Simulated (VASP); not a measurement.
# TiBiF6 (R-3) in VASP: further runs

TiBiF6 is run at these levels: r2SCAN; tasks: single point.

Everything below comes from runs of VASP 6.6.1. Logs are shortened: lines on timing, memory, paths and dates and some standing lists are left out, and cuts for length are marked.

**1. The cell of the first run**

The structure is trigonal, space group R-3 (No. 148). The conventional cell has a = 5.286 Å, b = 5.286 Å, c = 14.205 Å, α = 90.00°, β = 90.00°, γ = 120.00°. Bi (site symmetry -3) has 6 F at 2.15 Å within 2.8 Å. Within 2.6 Å of Ti (site symmetry -3) lie 6 F at 2.00 Å. F (site symmetry 1) has 1 Ti at 2.00 Å and 1 Bi at 2.15 Å within 2.6 Å.

**2. Single point, r2SCAN, collinear spin**

The input, POSCAR:

```
TiBiF6
1.0
    2.6432274600      4.5782009700      0.0000000000
   -2.6432274600      4.5782009700      0.0000000000
    0.0000000000     -3.0521313100      4.7351512400
Bi Ti F
1 1 6
Direct
    0.5000000000      0.5000000000      0.5000000000
    0.0000000000      0.0000000000      0.0000000000
    0.2390000000      0.6190000000      0.7600000000
    0.9020000000      0.2390000000      0.7600000000
    0.6190000000      0.9020000000      0.7600000000
    0.7610000000      0.3810000000      0.2400000000
    0.0980000000      0.7610000000      0.2400000000
    0.3810000000      0.0980000000      0.2400000000
```

The input, INCAR.step1:

```
PREC = Accurate
ENCUT = 520
ISMEAR = -1
SIGMA = 0.1
LREAL = F
LASPH = T
NELM = 150
ISPIN = 2
MAGMOM = 0 0.7 0 0 0 0 0 0
LMAXMIX = 4
NBANDS = 48
GGA = PE
ALGO = Normal
EDIFF = 1E-4
LWAVE = T
LCHARG = F
```

The input, INCAR.step2:

```
PREC = Accurate
ENCUT = 520
EDIFF = 1E-7
ISMEAR = -1
SIGMA = 0.1
LREAL = F
LASPH = T
NELM = 150
ALGO = Normal
ISIF = 2
LWAVE = F
LCHARG = F
ISPIN = 2
MAGMOM = 0 0.7 0 0 0 0 0 0
LORBIT = 11
LMAXMIX = 4
METAGGA = R2SCAN
LMIXTAU = T
NBANDS = 48
ISTART = 1
```

The input, KPOINTS:

```
regular mesh
0
Gamma
  4 4 4
```

Potentials or basis: VASP PAW PBE potentials, release 64 (Bi_d, Ti_sv, F).

Command:

```sh
$ cat potpaw_PBE.64/Bi_d/POTCAR potpaw_PBE.64/Ti_sv/POTCAR potpaw_PBE.64/F/POTCAR > POTCAR
$ cp INCAR.step1 INCAR
$ mpirun -np 1 vasp_std > vasp.out
$ cp INCAR.step2 INCAR
$ mpirun -np 1 vasp_std > vasp.out
```

OUTCAR:

```text
PREC = Accurate
   ENCUT = 520
   EDIFF = 1E-7
   ISMEAR = -1
   LREAL = F
   LASPH = T
   NELM = 150
   ISIF = 2
   ISPIN = 2
   LORBIT = 11
   METAGGA = R2SCAN
   ISTART = 1

 ion  position               nearest neighbor table
   1  0.500  0.500  0.500-   3 2.15   6 2.15   5 2.15   8 2.15   7 2.15   4 2.15
   2  0.000  0.000  0.000-   4 2.00   7 2.00   5 2.00   8 2.00   3 2.00   6 2.00
   3  0.239  0.619  0.760-   2 2.00   1 2.15
   4  0.902  0.239  0.760-   2 2.00   1 2.15
   5  0.619  0.902  0.760-   2 2.00   1 2.15
   6  0.761  0.381  0.240-   2 2.00   1 2.15
   7  0.098  0.761  0.240-   2 2.00   1 2.15
   8  0.381  0.098  0.240-   2 2.00   1 2.15

  LATTYP: Found a trigonal (rhomboedric) cell.
 ALAT       =     5.6335776624
 COS(alpha) =     0.5597184374

  Lattice vectors:

 A1 = (   2.6432274600,   1.5260696600,   4.7351512400)
 A2 = (  -2.6432274600,   1.5260696600,   4.7351512400)
 A3 = (   0.0000000000,  -3.0521313100,   4.7351512400)

Analysis of symmetry for initial positions (statically):
=====================================================================
 Subroutine PRICEL returns:
 Original cell was already a primitive cell.

 Routine SETGRP: Setting up the symmetry group for a
 trigonal (rhombohedral) supercell.

 Subroutine GETGRP returns: Found  6 space group operations
 (whereof  6 operations were pure point group operations)
 out of a pool of 12 trial point group operations.

The static configuration has the point symmetry S_6 .

Analysis of symmetry for dynamics (positions and initial velocities):
=====================================================================
 Subroutine PRICEL returns:
 Original cell was already a primitive cell.

 Routine SETGRP: Setting up the symmetry group for a
 trigonal (rhombohedral) supercell.

 Subroutine GETGRP returns: Found  6 space group operations
 (whereof  6 operations were pure point group operations)
 out of a pool of 12 trial point group operations.

The dynamic configuration has the point symmetry S_6 .

Analysis of structural, dynamic, and magnetic symmetry:
=====================================================================
[... 142 lines left out ...]
 spin polarized calculation
  energy-cutoff  :      520.00
  volume of cell :      114.60
 maximum number of plane-waves:      3098
   NGX = 19   NGY = 19   NGZ = 21

 number of electron      68.9999995 magnetization       0.9999993

 Free energy of the ion-electron system (eV)
  ---------------------------------------------------
  ext. energy  EPLUGINS =         0.00000000
  ---------------------------------------------------
  free energy    TOTEN  =      -113.60924363 eV

  energy without entropy =     -113.42427946  energy(sigma->0) =     -113.51676154

 E-fermi :   4.3996     XC(G=0):  -9.9861

 val. band max:        4.3750796953   @ k =  -0.2500   0.2500   0.0000
 cond. band min:       4.4138288902   @ k =   0.5000  -0.0000   0.0000
 fundamental gap:      0.0387491949
 Fermi energy:         4.3996350097

 spin component 1

 k-point     1 :       0.0000    0.0000    0.0000
  band No.  band energies     occupation
      1     -57.1847      1.00000
      2     -32.4789      1.00000
      3     -32.4679      1.00000
      4     -32.4678      1.00000
      5     -22.9760      1.00000
      6     -22.9760      1.00000
[... 675 lines left out ...]
     45      13.9994      0.00000
     46      13.9994      0.00000
 Fermi energy:         4.3996350097

 spin component 2

 k-point     1 :       0.0000    0.0000    0.0000
  band No.  band energies     occupation
      1     -55.9343      1.00000
      2     -31.2546      1.00000
      3     -31.2534      1.00000
      4     -31.2532      1.00000
      5     -22.9764      1.00000
      6     -22.9764      1.00000
[... 675 lines left out ...]
     45      14.0925      0.00000
     46      14.0925      0.00000
 [bands above 46 left out]

------------------------ aborting loop because EDIFF is reached ----------------------------------------

  FORCE on cell =-STRESS in cart. coord.  units (eV):
  Direction    XX          YY          ZZ          XY          YZ          ZX
  --------------------------------------------------------------------------------------
  -------------------------------------------------------------------------------------
  Total        7.0443552      7.0443451      8.0641993      0.0000500      0.0000045      0.0000000
  in kB       98.4823923     98.4822509    112.7401464      0.0006988      0.0000636      0.0000000
  external PRESSURE =     103.2349298 kB  Pullay stress =       0.0000000 kB

 VOLUME and BASIS-vectors are now :
 -----------------------------------------------------------------------------
  energy-cutoff  :      520.00
  volume of cell :      114.60
      direct lattice vectors                 reciprocal lattice vectors
     2.643227460  4.578200970  0.000000000     0.189162684  0.109213205  0.070395437
    -2.643227460  4.578200970  0.000000000    -0.189162684  0.109213205  0.070395437
     0.000000000 -3.052131310  4.735151240     0.000000000  0.000000000  0.211186496

 POSITION                                       TOTAL-FORCE (eV/Angst)
 -----------------------------------------------------------------------------------
      0.00000      3.05214      2.36758        -0.000000     -0.000000      0.000000
      0.00000      0.00000      0.00000        -0.000000      0.000000      0.000000
     -1.00443      1.60848      3.59871        -1.141629     -1.194544      1.146263
      1.75246      2.90411      3.59871         1.605321     -0.391406      1.146263
     -0.74803      4.64382      3.59871        -0.463692      1.585952      1.146263
      1.00443      4.49579      1.13644         1.141629      1.194544     -1.146263
     -1.75246      3.20016      1.13644        -1.605321      0.391406     -1.146263
      0.74803      1.46045      1.13644         0.463692     -1.585952     -1.146263
 -----------------------------------------------------------------------------------
    total drift:                               -0.000000      0.000000     -0.000000

  FREE ENERGIE OF THE ION-ELECTRON SYSTEM (eV)
  ---------------------------------------------------
  free  energy   TOTEN  =      -113.6092436271 eV

  energy  without entropy=     -113.4242794624  energy(sigma->0) =     -113.51676154

 total charge

# of ion       s       p       d       tot
------------------------------------------
    1        1.702   0.720  10.104  12.526
    2        2.143   6.164   1.719  10.026
    3        1.748   4.401   0.000   6.149
    4        1.748   4.401   0.000   6.149
    5        1.748   4.401   0.000   6.149
    6        1.748   4.401   0.000   6.149
    7        1.748   4.401   0.000   6.149
    8        1.748   4.401   0.000   6.149
--------------------------------------------------
tot         14.332  33.289  11.823  59.444

 magnetization (x)

# of ion       s       p       d       tot
------------------------------------------
    1       -0.003   0.006   0.000   0.004
    2        0.007   0.006   0.906   0.918
    3        0.000  -0.002   0.000  -0.002
    4        0.000  -0.002   0.000  -0.002
    5        0.000  -0.002   0.000  -0.002
    6        0.000  -0.002   0.000  -0.002
    7        0.000  -0.002   0.000  -0.002
    8        0.000  -0.002   0.000  -0.002
--------------------------------------------------
tot          0.004   0.002   0.906   0.913
```

OUTCAR.step1:

```text
PREC = Accurate
   ENCUT = 520
   ISMEAR = -1
   LREAL = F
   LASPH = T
[... 1623 lines left out ...]
     -0.74803      4.64382      3.59871        -0.534964      1.545943      1.123161
      1.00443      4.49579      1.13644         1.071345      1.236263     -1.123161
     -1.75246      3.20016      1.13644        -1.606309      0.309679     -1.123161
      0.74803      1.46045      1.13644         0.534964     -1.545943     -1.123161
 -----------------------------------------------------------------------------------
    total drift:                               -0.000000      0.000000     -0.000000

  FREE ENERGIE OF THE ION-ELECTRON SYSTEM (eV)
  ---------------------------------------------------
  free  energy   TOTEN  =       -44.4218647707 eV

  energy  without entropy=      -44.2382846944  energy(sigma->0) =      -44.33007473
```

OSZICAR.step1:

```text
N       E                     dE             d eps       ncg     rms          rms(c)
DAV:   1     0.931684532310E+03    0.93168E+03   -0.35333E+04  2696   0.163E+03
DAV:   2     0.840744361502E+02   -0.84761E+03   -0.79591E+03  2856   0.498E+02
DAV:   3    -0.443010723368E+02   -0.12838E+03   -0.12595E+03  3024   0.198E+02
DAV:   4    -0.511882475377E+02   -0.68872E+01   -0.68336E+01  3880   0.462E+01
DAV:   5    -0.514038876524E+02   -0.21564E+00   -0.21492E+00  3504   0.703E+00    0.197E+01
DAV:   6    -0.448023439635E+02    0.66015E+01   -0.46754E+01  3496   0.502E+01    0.817E+00
DAV:   7    -0.444233693289E+02    0.37897E+00   -0.51773E+00  3248   0.175E+01    0.575E+00
DAV:   8    -0.444097143819E+02    0.13655E-01   -0.26227E-01  3544   0.406E+00    0.264E+00
DAV:   9    -0.444155588263E+02   -0.58444E-02   -0.71679E-02  3752   0.210E+00    0.743E-01
DAV:  10    -0.444204827726E+02   -0.49239E-02   -0.13396E-02  3152   0.659E-01    0.265E-01
DAV:  11    -0.444217290175E+02   -0.12462E-02   -0.17890E-03  3536   0.331E-01    0.159E-01
DAV:  12    -0.444219381152E+02   -0.20910E-03   -0.76418E-04  2816   0.131E-01    0.141E-01
DAV:  13    -0.444218647707E+02    0.73344E-04   -0.87236E-04  2696   0.123E-01
   1 F= -.44421865E+02 E0= -.44330075E+02  d E =-.183580E+00  mag=     0.9966
```

It took 18 min on 1 thread of AMD EPYC 7R13, shared host; peak memory 0.41 GiB.

What came out:

```
Free energy                                           : -113.6092 eV
Pressure                                              : 10.3 GPa
Largest force                                         : 2.011 eV/Å
Band gap on the k mesh                                : zero (filled and empty bands overlap)
Net moment                                            : 1.00 μB per cell
Site moments                                          : Bi +0.00; Ti +0.92; F -0.00 μB
Valence electrons inside the program's atomic spheres : Bi 12.53; Ti 10.03; F 6.15
```

Forces on the atoms (eV/Å):
```
Bi   0.000  0.000  0.000
Ti   0.000  0.000  0.000
F   -1.142 -1.195  1.146
F    1.605 -0.391  1.146
F   -0.464  1.586  1.146
F    1.142  1.195 -1.146
F   -1.605  0.391 -1.146
F    0.464 -1.586 -1.146
```

Caveat: the k points lie up to 0.36 Å⁻¹ apart; the PAW data sets were made with another functional, which shifts forces and pressure a little; spin-orbit coupling is left out, which moves the levels of the heavy elements; semilocal functionals often make such compounds metallic where correlation or magnetic order opens a gap, which also shifts bond lengths.

**3. Single point, r2SCAN, collinear spin**

POSCAR is that of step 2.

The input, INCAR.step1:

```
  PREC = Accurate
  ENCUT = 520
  ISMEAR = 1
  SIGMA = 0.005
  LREAL = F
  LASPH = T
  NELM = 150
  ISPIN = 2
  MAGMOM = 0 0.7 0 0 0 0 0 0
  LMAXMIX = 4
  NBANDS = 48
  GGA = PE
  ALGO = Normal
  EDIFF = 1E-4
  LWAVE = T
  LCHARG = F
```

The input, INCAR.step2:

```
  PREC = Accurate
  ENCUT = 520
  EDIFF = 1E-6
  ISMEAR = 1
  SIGMA = 0.005
  LREAL = F
  LASPH = T
  NELM = 150
  ALGO = Normal
  ISIF = 2
  LWAVE = F
  LCHARG = F
  ISPIN = 2
  MAGMOM = 0 0.7 0 0 0 0 0 0
  LORBIT = 11
  LMAXMIX = 4
  METAGGA = R2SCAN
  LMIXTAU = T
  NBANDS = 48
  ISTART = 1
```

KPOINTS is that of step 2.

Potentials or basis: VASP PAW PBE potentials, release 64 (Bi_d, Ti_sv, F).

Command:

```sh
$ cat potpaw_PBE.64/Bi_d/POTCAR potpaw_PBE.64/Ti_sv/POTCAR potpaw_PBE.64/F/POTCAR > POTCAR
$ cp INCAR.step1 INCAR
$ mpirun -np 1 vasp_std > vasp.out
$ cp INCAR.step2 INCAR
$ mpirun -np 1 vasp_std > vasp.out
```

Wall time 13 min (1 thread of AMD EPYC 7R13, shared host); peak memory 0.4 GiB.

The run converged. Its results:

- Free energy: -113.7250 eV
- Pressure: 10.3 GPa
- Largest force: 1.989 eV/Å
- Band gap on the k mesh: 0.64 eV (least direct gap 0.70 eV)
- Net moment: 1.00 μB per cell
- Site moments: Bi -0.00; Ti +0.91; F +0.00 μB
- Valence electrons inside the program's atomic spheres: Bi 12.52; Ti 10.03; F 6.15

Forces in eV/Å, atoms in the order of the input:
```
Bi   0.000  0.000  0.000
Ti   0.000  0.000  0.000
F   -1.036 -1.166  1.233
F    1.528 -0.314  1.233
F   -0.492  1.480  1.233
F    1.036  1.166 -1.233
F   -1.528  0.314 -1.233
F    0.492 -1.480 -1.233
```

Stress tensor (GPa, compression positive):
```
10.31  0.00  0.00
 0.00 10.31  0.00
 0.00  0.00 10.40
```

Levels at points of the mesh, in eV from the valence-band top:
Spin up:
```tsv
k point	band 33	band 34	band 35	band 36	band 37	band 38
(0.00, 0.00, 0.00)	-5.69	-3.36	-0.01	0.84	0.84	3.23
(0.50, 0.00, 0.00)	-5.73	-2.82	-0.07	0.64	0.75	2.34
(0.50, 0.50, 0.00)	-5.72	-3.43	0.00	0.82	0.93	3.19
(0.00, 0.00, 0.50)	-5.75	-2.75	-0.04	0.77	0.77	2.68
```
Spin down:
```tsv
k point	band 31	band 32	band 33	band 34	band 35	band 36	band 37	band 38
(0.00, 0.00, 0.00)	-5.74	-5.67	-5.67	-3.34	1.56	1.56	2.99	3.65
(0.50, 0.00, 0.00)	-5.82	-5.79	-5.70	-2.82	1.36	1.47	2.47	2.95
(0.50, 0.50, 0.00)	-5.84	-5.81	-5.68	-3.37	1.53	1.60	2.95	3.62
(0.00, 0.00, 0.50)	-5.82	-5.73	-5.73	-2.75	1.49	1.49	2.81	3.03
```

Caveat: the cell stands under pressure; the PAW data sets were made with another functional, which shifts forces and pressure a little; spin-orbit coupling is left out, which moves the levels of the heavy elements. A k mesh can miss the band edges.

The gap in the log of VASP goes by the Fermi energy; the results here count the filled bands.